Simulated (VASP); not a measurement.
# AlIn2B2As (P-3m1) in VASP: single point with PBE

Aim: the single point of AlIn2B2As with PBE.

All numbers are computed with VASP 6.6.1; they aren't measurements. Logs are shortened: lines on timing, memory, paths and dates and some standing lists are left out, and cuts for length are marked.

## 1. The cell of the first run

The structure is trigonal, space group P-3m1 (No. 164). The conventional cell has a = 4.022 Å, b = 4.022 Å, c = 8.476 Å, α = 90.00°, β = 90.00°, γ = 120.00°. Al (site symmetry -3m) has 2 B at 2.26 Å and 6 In at 2.97 Å within 3.0 Å. In (site symmetry 3m) has 3 B at 2.36 Å and 3 Al at 2.97 Å within 3.1 Å. Within 2.6 Å of B (site symmetry 3m) lie 1 As at 1.98 Å and 1 Al at 2.26 Å and 3 In at 2.36 Å. Within 2.6 Å of As (site symmetry -3m) lie 2 B at 1.98 Å.

The cell was generated, and may not be a known phase.

## 2. Single point, PBE

File INCAR:

```
PREC = Accurate ; ENCUT = 500
EDIFF = 1E-6 ; ISMEAR = 0
SIGMA = 0.2 ; LREAL = F
LASPH = T ; NELM = 120
ALGO = Normal ; ISIF = 2
LWAVE = F ; LCHARG = T
GGA = PE ; LELF = T
LVHAR = T ; NBANDS = 29
GGA_COMPAT = F
```

File KPOINTS:

```
Automatic mesh
0
Gamma
  5 5 2
```

File POSCAR:

```
AlIn2B2As
1.0
    4.0220878715     -0.0000000031      0.0000000000
   -2.0110439331      3.4832302745      0.0000000000
    0.0000000000      0.0000000000      8.4762235826
Al In B As
1 2 2 1
Direct
    0.0000000000      0.0000000000      0.5000000000
    0.3333333333      0.6666666667      0.2816405617
    0.6666666667      0.3333333333      0.7183594383
    0.0000000000      0.0000000000      0.7661003454
    0.0000000000      0.0000000000      0.2338996546
    0.0000000000      0.0000000000      0.0000000000
```

Potentials or basis: VASP PAW PBE potentials, release 64 (Al, In_d, B, As).

Started as:

```
> cat potpaw_PBE.64/Al/POTCAR potpaw_PBE.64/In_d/POTCAR potpaw_PBE.64/B/POTCAR potpaw_PBE.64/As/POTCAR > POTCAR
> mpirun -np 1 vasp_std > vasp.out
```

OUTCAR:

```text
PREC = Accurate
   ENCUT = 500
   EDIFF = 1E-6
   ISMEAR = 0
   LREAL = F
   LASPH = T
   NELM = 120
   ISIF = 2
   GGA = PE

 ion  position               nearest neighbor table
   1  0.000  0.000  0.500-   4 2.26   5 2.26   2 2.97   3 2.97   2 2.97   3 2.97   3 2.97   2 2.97

   2  0.333  0.667  0.282-   5 2.36   5 2.36   5 2.36   1 2.97   1 2.97   1 2.97   6 3.33   6 3.33
                             6 3.33
   3  0.667  0.333  0.718-   4 2.36   4 2.36   4 2.36   1 2.97   1 2.97   1 2.97   6 3.33   6 3.33
                             6 3.33
   4  0.000  0.000  0.766-   6 1.98   1 2.26   3 2.36   3 2.36   3 2.36
   5  0.000  0.000  0.234-   6 1.98   1 2.26   2 2.36   2 2.36   2 2.36
   6  0.000  0.000  0.000-   4 1.98   5 1.98   2 3.33   3 3.33   2 3.33   3 3.33   3 3.33   2 3.33

  LATTYP: Found a hexagonal cell.
 ALAT       =     4.0220878715
 C/A-ratio  =     2.1074187968

  Lattice vectors:

 A1 = (   4.0220878715,  -0.0000000031,   0.0000000000)
 A2 = (  -2.0110439331,   3.4832302745,   0.0000000000)
 A3 = (   0.0000000000,   0.0000000000,   8.4762235826)

Analysis of symmetry for initial positions (statically):
=====================================================================
 Subroutine PRICEL returns:
 Original cell was already a primitive cell.

 Routine SETGRP: Setting up the symmetry group for a
 hexagonal supercell.

 Subroutine GETGRP returns: Found 12 space group operations
 (whereof 12 operations were pure point group operations)
 out of a pool of 24 trial point group operations.

The static configuration has the point symmetry D_3d.

Analysis of symmetry for dynamics (positions and initial velocities):
=====================================================================
 Subroutine PRICEL returns:
 Original cell was already a primitive cell.

 Routine SETGRP: Setting up the symmetry group for a
 hexagonal supercell.

 Subroutine GETGRP returns: Found 12 space group operations
 (whereof 12 operations were pure point group operations)
 out of a pool of 24 trial point group operations.

The dynamic configuration has the point symmetry D_3d.

 Subroutine INISYM returns: Found 12 space group operations
 (whereof 12 operations are pure point group operations),
 and found     1 'primitive' translations

----------------------------------------------------------------------------------------
[... 87 lines left out ...]
   LREAL  =      F    real-space projection
   EDIFFG = 0.1E-04   stopping-criterion for IOM
   NSW    =      0    number of steps for IOM
   IBRION =     -1    ionic relax: 0-MD 1-quasi-New 2-CG
   NFREE  =      0    steps in history (QN), initial steepest desc. (CG)
   ISIF   =      2    stress and relaxation
   ISYM   =      2    0-nonsym 1-usesym 2-fastsym
   POTIM  = 0.5000    time-step for ionic-motion
   TEBEG  =    0.0;   TEEND  =   0.0 temperature during run
   PSTRESS=    0.0 pullay stress
   NELECT =      40.0000    total number of electrons
   NUPDOWN=      -1.0000    fix difference up-down
   EMIN   =  10.00;   EMAX   =-10.00  energy-range for DOS
   EFERMI =   0.00;   METHOD = LEGACY
   ISMEAR =     0;   SIGMA  =   0.20  broadening in eV -4-tet -1-fermi 0-gaus
   EFERMI_NEDOS =   21; number of points for ismear=-14 and -15
   IALGO  =     38    algorithm
   IMIX   =      4    mixing-type and parameters
     AMIX     =   0.40;   BMIX     =  1.00
     AMIX_MAG =   1.60;   BMIX_MAG =  1.00
  volume/ion in A,a.u.               =      19.79       133.56
  Fermi-wavevector in a.u.,A,eV,Ry     =   1.139067  2.152525 17.653215  1.297475
  Thomas-Fermi vector in A             =   2.275771
   LORBIT       =      0    0 simple, 1 ext, 2 COOP (PROOUT), +10 PAW based schemes
   GGA     = PE    functional components
   LHFCALC =     F    Hartree Fock is set to
   AEXX    =    0.0000 exact exchange contribution
   IVDW    =     0    specifies the selected vdW correction
   LEPSILON=     F    determine dielectric tensor
   LRPA    =     F    only Hartree local field effects (RPA)
 non-spin polarized calculation
 Gauss-broadening in eV      SIGMA  =   0.20
  energy-cutoff  :      500.00
  volume of cell :      118.75
 maximum number of plane-waves:      3054
 NGX is ok and might be reduce to    30

 number of electron      39.9999998 magnetization

 Free energy of the ion-electron system (eV)
  ---------------------------------------------------
  ext. energy  EPLUGINS =         0.00000000
  ---------------------------------------------------
  free energy    TOTEN  =       -23.28928649 eV

  energy without entropy =      -23.27068429  energy(sigma->0) =      -23.27998539

 E-fermi :   5.3297     XC(G=0):  -9.7197

 val. band max:        5.3255643789   @ k =   0.0000   0.0000   0.5000
 cond. band min:       5.5955102599   @ k =   0.0000   0.0000   0.0000
 fundamental gap:      0.2699458810
 Fermi energy:         5.3296827638

 k-point     1 :       0.0000    0.0000    0.0000
  band No.  band energies     occupation
      1      -8.9767      2.00000
      2      -8.9766      2.00000
      3      -8.9306      2.00000
      4      -8.9306      2.00000
      5      -8.9304      2.00000
      6      -8.9304      2.00000
[... 309 lines left out ...]
     28      12.2467      0.00000
     29      12.3956      0.00000

------------------------ aborting loop because EDIFF is reached ----------------------------------------

  FORCE on cell =-STRESS in cart. coord.  units (eV):
  Direction    XX          YY          ZZ          XY          YZ          ZX
  --------------------------------------------------------------------------------------
  -------------------------------------------------------------------------------------
  Total        0.0353319      0.0353319      0.1110568     -0.0000000     -0.0000000     -0.0000000
  in kB        0.4766964      0.4766964      1.4983720     -0.0000000     -0.0000000     -0.0000000
  external PRESSURE =       0.8172549 kB  Pullay stress =       0.0000000 kB

 VOLUME and BASIS-vectors are now :
 -----------------------------------------------------------------------------
  energy-cutoff  :      500.00
  volume of cell :      118.75
      direct lattice vectors                 reciprocal lattice vectors
     4.022087872 -0.000000003  0.000000000     0.248627089  0.143544917  0.000000000
    -2.011043933  3.483230274  0.000000000     0.000000000  0.287089834  0.000000000
     0.000000000  0.000000000  8.476223583     0.000000000  0.000000000  0.117977067

 POSITION                                       TOTAL-FORCE (eV/Angst)
 -----------------------------------------------------------------------------------
      0.00000      0.00000      4.23811         0.000000      0.000000      0.000000
      0.00000      2.32215      2.38725        -0.000000      0.000000     -0.010637
      2.01104      1.16108      6.08898        -0.000000      0.000000      0.010637
      0.00000      0.00000      6.49364         0.000000      0.000000     -0.037287
      0.00000      0.00000      1.98259         0.000000     -0.000000      0.037287
      0.00000      0.00000      0.00000         0.000000      0.000000      0.000000
 -----------------------------------------------------------------------------------
    total drift:                               -0.000000      0.000000     -0.000000

  FREE ENERGIE OF THE ION-ELECTRON SYSTEM (eV)
  ---------------------------------------------------
  free  energy   TOTEN  =       -23.2892864934 eV

  energy  without entropy=      -23.2706842888  energy(sigma->0) =      -23.27998539
```

It used 41 s of CPU time on 1 thread of Intel Xeon 8481C, on a shared host.

Results:

* Free energy: -23.2893 eV
* Pressure: 0.1 GPa
* Largest force: 0.037 eV/Å
* Band gap on the k mesh: zero (bands 20 and 21 overlap by 1.41 eV)

Forces in eV/Å, atoms in the order of the input:
```
Al   0.000  0.000  0.000
In   0.000  0.000 -0.011
In   0.000  0.000  0.011
B    0.000  0.000 -0.037
B    0.000  0.000  0.037
As   0.000  0.000  0.000
```

Caveat: the k points lie up to 0.37 Å⁻¹ apart, too coarse for converged energies and pressures of a metal; spin-orbit coupling is left out, which moves the levels of the heavy elements.

The gap in the log of VASP goes by the Fermi energy; the results here count the filled bands.